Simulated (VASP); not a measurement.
# H (Cmcm) in VASP: single point with PBE

Aim: the single point of H with PBE.

All numbers are computed with VASP 6.6.1; they aren't measurements. Logs are shortened: lines on timing, memory, paths and dates and some standing lists are left out, and cuts for length are marked.

### Step 1. The cell of the first run

Symmetry: Cmcm, No. 63, orthorhombic system. Conventional cell: a = 3.879 Å, b = 6.461 Å, c = 5.216 Å, α = 90.00°, β = 90.00°, γ = 90.00°. Within 1.0 Å of H (site symmetry m) lie 1 H at 0.75 Å.

### Step 2. Single point, PBE

Contents of POSCAR:

```
H
1.0
    1.9392588434     -3.2306697004      0.0000000000
    1.9392588434      3.2306697004      0.0000000000
    0.0000000000      0.0000000000      5.2160934512
H
4
Direct
    0.6698017442      0.3301982558      0.1780147791
    0.3301982558      0.6698017442      0.6780147791
    0.3301982558      0.6698017442      0.8219852209
    0.6698017442      0.3301982558      0.3219852209
```

Contents of INCAR.step1:

```
SYSTEM = H
PREC     = Accurate       ! precision mode
ENCUT    = 520            ! plane-wave cutoff, eV
EDIFF    = 1E-6           ! SCF threshold, eV
ISMEAR   = 0              ! smearing method
SIGMA    = 0.02           ! smearing width, eV
LREAL    = .False.        ! projectors in reciprocal space
LASPH    = .True.         ! aspherical terms in the spheres
NELM     = 60             ! most SCF steps
ALGO     = Normal         ! electronic algorithm
ISIF     = 2              ! what is computed and relaxed
LWAVE    = .False.        ! write WAVECAR
LCHARG   = .True.         ! write CHGCAR
GGA      = PE             ! functional
NBANDS   = 10             ! bands
```

Contents of KPOINTS.step1:

```
regular mesh
0
Gamma
  8 8 6
  0 0 0
```

Contents of INCAR.step2:

```
SYSTEM = H
PREC     = Accurate       ! precision mode
ENCUT    = 520            ! plane-wave cutoff, eV
EDIFF    = 1E-6           ! SCF threshold, eV
ISMEAR   = -5             ! smearing method
SIGMA    = 0.02           ! smearing width, eV
LREAL    = .False.        ! projectors in reciprocal space
LASPH    = .True.         ! aspherical terms in the spheres
NELM     = 60             ! most SCF steps
ALGO     = Normal         ! electronic algorithm
ISIF     = 2              ! what is computed and relaxed
LWAVE    = .False.        ! write WAVECAR
LCHARG   = .False.        ! write CHGCAR
GGA      = PE             ! functional
LORBIT   = 11             ! projections on sites
NBANDS   = 10             ! bands
NEDOS    = 1001           ! points of the DOS
ICHARG   = 11             ! starting density
```

Contents of KPOINTS.step2:

```
regular mesh
0
Gamma
  12 12 9
  0 0 0
```

Potentials or basis: VASP PAW PBE potentials, release 64 (H).

The run is started by

```bash
$ cat potpaw_PBE.64/H/POTCAR > POTCAR
$ cp INCAR.step1 INCAR
$ cp KPOINTS.step1 KPOINTS
$ mpirun -np 1 vasp_std > vasp.out
$ cp INCAR.step2 INCAR
$ cp KPOINTS.step2 KPOINTS
$ mpirun -np 1 vasp_std > vasp.out
```

OUTCAR:

```text
SYSTEM = H
   PREC = Accurate
   ENCUT = 520
   EDIFF = 1E-6
   ISMEAR = -5
   LREAL = .False.
   LASPH = .True.
   NELM = 60
   ISIF = 2
   GGA = PE
   LORBIT = 11
   ICHARG = 11

 ion  position               nearest neighbor table
   1  0.670  0.330  0.178-   4 0.75
   2  0.330  0.670  0.678-   3 0.75
   3  0.330  0.670  0.822-   2 0.75
   4  0.670  0.330  0.322-   1 0.75

  LATTYP: Found a base centered orthorhombic cell.
 ALAT       =     3.8785176868
 B/A-ratio  =     1.6659301111
 C/A-ratio  =     1.3448677749

  Lattice vectors:

 A1 = (   1.9392588434,  -3.2306697004,   0.0000000000)
 A2 = (   1.9392588434,   3.2306697004,   0.0000000000)
 A3 = (   0.0000000000,   0.0000000000,   5.2160934512)

Analysis of symmetry for initial positions (statically):
=====================================================================
 Subroutine PRICEL returns:
 Original cell was already a primitive cell.

 Routine SETGRP: Setting up the symmetry group for a
 base centered orthorhombic supercell.

 Subroutine GETGRP returns: Found  8 space group operations
 (whereof  4 operations were pure point group operations)
 out of a pool of  8 trial point group operations.

The static configuration has the point symmetry C_2h.
 The point group associated with its full space group is D_2h.

Analysis of symmetry for dynamics (positions and initial velocities):
=====================================================================
 Subroutine PRICEL returns:
 Original cell was already a primitive cell.

 Routine SETGRP: Setting up the symmetry group for a
 base centered orthorhombic supercell.

 Subroutine GETGRP returns: Found  8 space group operations
 (whereof  4 operations were pure point group operations)
 out of a pool of  8 trial point group operations.

The dynamic configuration has the point symmetry C_2h.
 The point group associated with its full space group is D_2h.

 Subroutine INISYM returns: Found  8 space group operations
 (whereof  4 operations are pure point group operations),
 and found     1 'primitive' translations

----------------------------------------------------------------------------------------

                                     Primitive cell

  volume of cell :      65.3587

  direct lattice vectors                    reciprocal lattice vectors
     1.939258843 -3.230669700  0.000000000     0.257830460 -0.154766673  0.000000000
     1.939258843  3.230669700  0.000000000     0.257830460  0.154766673  0.000000000
     0.000000000  0.000000000  5.216093451     0.000000000  0.000000000  0.191714357

  length of vectors
     3.768016929  3.768016929  5.216093451     0.300714598  0.300714598  0.191714357

  position of ions in fractional coordinates (direct lattice)
     0.669801744  0.330198256  0.178014779
     0.330198256  0.669801744  0.678014779
     0.330198256  0.669801744  0.821985221
     0.669801744  0.330198256  0.321985221

  ion indices of the primitive-cell ions
   primitive index   ion index
                 1           1
                 2           2
                 3           3
                 4           4

----------------------------------------------------------------------------------------

 KPOINTS: regular mesh

Automatic generation of k-mesh.
 Grid dimensions read from file:
 generate k-points for:   12   12    9

 Generating k-lattice:

  Cartesian coordinates                     Fractional coordinates (reciprocal lattice)
     0.021485872 -0.012897223  0.000000000     0.083333333  0.000000000  0.000000000
     0.021485872  0.012897223  0.000000000     0.000000000  0.083333333  0.000000000
     0.000000000  0.000000000  0.021301595     0.000000000  0.000000000  0.111111111

  Length of vectors
     0.025059550  0.025059550  0.021301595

  Shift w.r.t. Gamma in fractional coordinates (k-lattice)
     0.000000000  0.000000000  0.000000000

 TETIRR: Found   1950 inequivalent tetrahedra from     7776

 Subroutine IBZKPT returns following result:
 ===========================================

 Found    215 irreducible k-points:

 Following reciprocal coordinates:
            Coordinates               Weight
  0.000000  0.000000  0.000000      1.000000
  0.083333  0.000000  0.000000      4.000000
  0.166667  0.000000  0.000000      4.000000
  0.250000  0.000000  0.000000      4.000000
  0.333333  0.000000  0.000000      4.000000
  0.416667  0.000000  0.000000      4.000000
[... 16 lines left out ...]
  0.500000  0.166667  0.000000      4.000000
 -0.416667  0.166667  0.000000      4.000000
 [... further k-points ...]
   k-points           NKPTS =    215   k-points in BZ     NKDIM =    215   number of bands    NBANDS=     10
   number of dos      NEDOS =   1001   number of ions     NIONS =      4
   total plane-waves  NPLWV =  31360
   dimension x,y,z NGX =    28 NGY =   28 NGZ =   40
   dimension x,y,z NGXF=    56 NGYF=   56 NGZF=   80
   ions per type =               4
   NGX,Y,Z   is equivalent  to a cutoff of  12.35, 12.35, 12.75 a.u.
   NGXF,Y,Z  is equivalent  to a cutoff of  24.71, 24.71, 25.50 a.u.
 SYSTEM =  H
   PREC   = accura    normal or accurate (medium, high low for compatibility)
   ISTART =      0    job   : 0-new  1-cont  2-samecut
   ICHARG =     11    charge: 1-file 2-atom 10-const
   ISPIN  =      1    spin polarized calculation?
   LNONCOLLINEAR =      F non collinear calculations
   LSORBIT =      F    spin-orbit coupling
   LASPH  =      T    aspherical Exc in radial PAW
   ENCUT  =  520.0 eV  38.22 Ry    6.18 a.u.   7.01  7.01  9.70*2*pi/ulx,y,z
   NELM   =     60;   NELMIN=  2; NELMDL=  0     # of ELM steps
   EDIFF  = 0.1E-05   stopping-criterion for ELM
   LREAL  =      F    real-space projection
   EDIFFG = 0.1E-04   stopping-criterion for IOM
   NSW    =      0    number of steps for IOM
   IBRION =     -1    ionic relax: 0-MD 1-quasi-New 2-CG
   NFREE  =      0    steps in history (QN), initial steepest desc. (CG)
   ISIF   =      2    stress and relaxation
   ISYM   =      2    0-nonsym 1-usesym 2-fastsym
   POTIM  = 0.5000    time-step for ionic-motion
   TEBEG  =    0.0;   TEEND  =   0.0 temperature during run
   PSTRESS=    0.0 pullay stress
   NELECT =       4.0000    total number of electrons
   NUPDOWN=      -1.0000    fix difference up-down
   EMIN   =  10.00;   EMAX   =-10.00  energy-range for DOS
   EFERMI =   0.00;   METHOD = LEGACY
   ISMEAR =    -5;   SIGMA  =   0.02  broadening in eV -4-tet -1-fermi 0-gaus
   EFERMI_NEDOS =   21; number of points for ismear=-14 and -15
   IALGO  =     38    algorithm
   IMIX   =      4    mixing-type and parameters
     AMIX     =   0.40;   BMIX     =  1.00
     AMIX_MAG =   1.60;   BMIX_MAG =  1.00
  volume/ion in A,a.u.               =      16.34       110.27
  Fermi-wavevector in a.u.,A,eV,Ry     =   0.645149  1.219155  5.662985  0.416218
  Thomas-Fermi vector in A             =   1.712711
   LORBIT       =     11    0 simple, 1 ext, 2 COOP (PROOUT), +10 PAW based schemes
   GGA     = PE    functional components
   LHFCALC =     F    Hartree Fock is set to
   AEXX    =    0.0000 exact exchange contribution
   IVDW    =     0    specifies the selected vdW correction
   LEPSILON=     F    determine dielectric tensor
   LRPA    =     F    only Hartree local field effects (RPA)
 non-spin polarized calculation
 Fermi weights with tetrahedron method with Bloechl corrections
  energy-cutoff  :      520.00
  volume of cell :       65.36
 maximum number of plane-waves:      1779

 number of electron       4.0000003 magnetization

 Free energy of the ion-electron system (eV)
  ---------------------------------------------------
  ext. energy  EPLUGINS =         0.00000000
  ---------------------------------------------------
  free energy    TOTEN  =       -13.57752453 eV

  energy without entropy =      -13.57752453  energy(sigma->0) =      -13.57752453

 E-fermi :  -8.9519     XC(G=0):  -4.5543

 val. band max:       -8.9582166818   @ k =  -0.1667   0.1667   0.0000
 cond. band min:       0.2146949484   @ k =   0.0000   0.0000   0.0000
 fundamental gap:      9.1729116302
 Fermi energy:        -8.9519284069

 k-point     1 :       0.0000    0.0000    0.0000
  band No.  band energies     occupation
      1     -10.2697      2.00000
      2      -8.9625      2.00000
      3       0.2147      0.00000
      4       3.0213      0.00000
      5       6.0632      0.00000
      6       7.4776      0.00000
      7       8.3399      0.00000
      8       8.7519      0.00000
      9       9.7531      0.00000
     10      10.0733      0.00000

 k-point     2 :       0.0833    0.0000    0.0000
  band No.  band energies     occupation
      1     -10.2337      2.00000
      2      -8.9625      2.00000
      3       0.2964      0.00000
      4       2.9141      0.00000
      5       5.6766      0.00000
      6       7.3161      0.00000
      7       8.1960      0.00000
      8       8.3630      0.00000
      9      10.3326      0.00000
     10      10.4726      0.00000

 k-point     3 :       0.1667    0.0000    0.0000
  band No.  band energies     occupation
      1     -10.1301      2.00000
      2      -8.9657      2.00000
      3       0.5396      0.00000
      4       2.6217      0.00000
      5       4.9140      0.00000
      6       6.8478      0.00000
      7       7.5152      0.00000
      8       8.1991      0.00000
      9      10.8933      0.00000
     10      11.2357      0.00000
[... 248 lines left out ...]
 k-point    23 :       0.5000    0.1667    0.0000
  band No.  band energies     occupation
      1      -9.5369      2.00000
      2      -9.1078      2.00000
      3       1.5799      0.00000
      4       2.3380      0.00000
      5       3.4459      0.00000
      6       4.3428      0.00000
      7       4.6674      0.00000
      8       7.5673      0.00000
      9       8.8427      0.00000
     10      10.0705      0.00000

 k-point    24 :      -0.4167    0.1667    0.0000
  band No.  band energies     occupation
      1      -9.6995      2.00000
      2      -9.0340      2.00000
      3       1.7361      0.00000
      4       1.7934      0.00000
      5       3.6278      0.00000
      6       5.1192      0.00000
      7       5.1481      0.00000
      8       7.9001      0.00000
      9       9.3452      0.00000
     10      10.3578      0.00000

 [... further k-points ...]
[... 5 lines left out ...]
  --------------------------------------------------------------------------------------
  -------------------------------------------------------------------------------------
  Total       -0.0465846     -0.0452337     -0.0973105      0.0000000     -0.0000000      0.0000000
  in kB       -1.1419565     -1.1088413     -2.3854286      0.0000000     -0.0000000      0.0000000
  external PRESSURE =      -1.5454088 kB  Pullay stress =       0.0000000 kB

 VOLUME and BASIS-vectors are now :
 -----------------------------------------------------------------------------
  energy-cutoff  :      520.00
  volume of cell :       65.36
      direct lattice vectors                 reciprocal lattice vectors
     1.939258843 -3.230669700  0.000000000     0.257830460 -0.154766673  0.000000000
     1.939258843  3.230669700  0.000000000     0.257830460  0.154766673  0.000000000
     0.000000000  0.000000000  5.216093451     0.000000000  0.000000000  0.191714357

 POSITION                                       TOTAL-FORCE (eV/Angst)
 -----------------------------------------------------------------------------------
      1.93926     -1.09715      0.92854         0.000000     -0.000183      0.019961
      1.93926      1.09715      3.53659         0.000000      0.000183      0.019961
      1.93926      1.09715      4.28755         0.000000      0.000183     -0.019961
      1.93926     -1.09715      1.67951         0.000000     -0.000183     -0.019961
 -----------------------------------------------------------------------------------
    total drift:                                0.000000      0.000000     -0.000000

  FREE ENERGIE OF THE ION-ELECTRON SYSTEM (eV)
  ---------------------------------------------------
  free  energy   TOTEN  =       -13.5775245324 eV

  energy  without entropy=      -13.5775245324  energy(sigma->0) =      -13.57752453

 total charge

# of ion       s       p       d       tot
------------------------------------------
    1        0.607   0.028   0.000   0.635
    2        0.607   0.028   0.000   0.635
    3        0.607   0.028   0.000   0.635
    4        0.607   0.028   0.000   0.635
--------------------------------------------------
tot          2.427   0.113   0.000   2.540
```

It took 36 s on 1 thread of Intel Xeon 6975P-C (Granite Rapids), shared host; peak memory 0.23 GiB.

Results:

```yaml
Valence_electrons_inside_the_program's_atomic_spheres: H 0.64
```

Levels at points of the mesh, in eV from the valence-band top:
```csv
k point,band 1,band 2,band 3,band 4,band 5,band 6
"(0.00, 0.00, 0.00)",-1.31,0.00,9.17,11.98,15.02,16.44
"(0.50, 0.00, 0.00)",-0.57,-0.17,10.31,11.41,12.31,12.89
"(0.50, 0.50, 0.00)",-0.54,-0.14,10.34,11.52,12.53,13.07
```

Caveat: this functional lacks dispersion, which holds the molecules together, so the pressure and a relaxed volume are unreliable.
